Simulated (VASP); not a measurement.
Input of a VASP 6.6.1 run:

File INCAR:

```
PREC = Accurate ; ENCUT = 400
EDIFF = 1E-6 ; ISMEAR = 0
SIGMA = 0.1 ; LREAL = F
LASPH = T ; NELM = 120
ALGO = Normal ; ISIF = 2
LWAVE = F ; LCHARG = T
LDIPOL = T ; IDIPOL = 3
DIPOL = 0.5 0.5 0.500 ; GGA = PE
IVDW = 12 ; LELF = T
LVHAR = T ; LVACPOTAV = T
NBANDS = 18 ; GGA_COMPAT = F
NELMDL = -8
```

The input KPOINTS:

```
regular mesh
0
Gamma
  15 15 1
```

File POSCAR:

```
TaTeSe
1.0
    3.6440000000      0.0000000000      0.0000000000
   -1.8220000000      3.1557965714      0.0000000000
    0.0000000000      0.0000000000     32.0000000000
Ta Se Te
1 1 1
Direct
    0.0000000000      0.0000000000      0.5034092172
    0.3333333333      0.6666666667      0.5559498340
    0.6666666667      0.3333333333      0.4408873340
```

Potentials or basis: VASP PAW PBE potentials, release 64 (Ta_pv, Se, Te).

Command:

```sh
$ cat potpaw_PBE.64/Ta_pv/POTCAR potpaw_PBE.64/Se/POTCAR potpaw_PBE.64/Te/POTCAR > POTCAR
$ mpirun -np 1 vasp_std > vasp.out
```

Problem. Estimate the band gap on the k mesh.

Solution. Zero (an odd number of electrons rules out a gap without spin polarisation).

Problem. Predict the largest force.

Solution. 1.421 eV/Å.

Forces on the atoms (eV/Å):
```
Ta   0.000  0.000 -0.052
Se   0.000  0.000 -1.369
Te   0.000  0.000  1.421
```

Caveat: spin-orbit coupling is left out, which moves the levels of the heavy elements; an odd number of electrons without spin polarisation forces a metal; a magnetic or distorted state may lie lower.

Cost: the PBE+D3(BJ) single point behind this (3 atoms in its input) took 2.8 min of wall time on one MPI rank of Intel Xeon (Emerald Rapids). The host was shared with other jobs, which can slow a run.
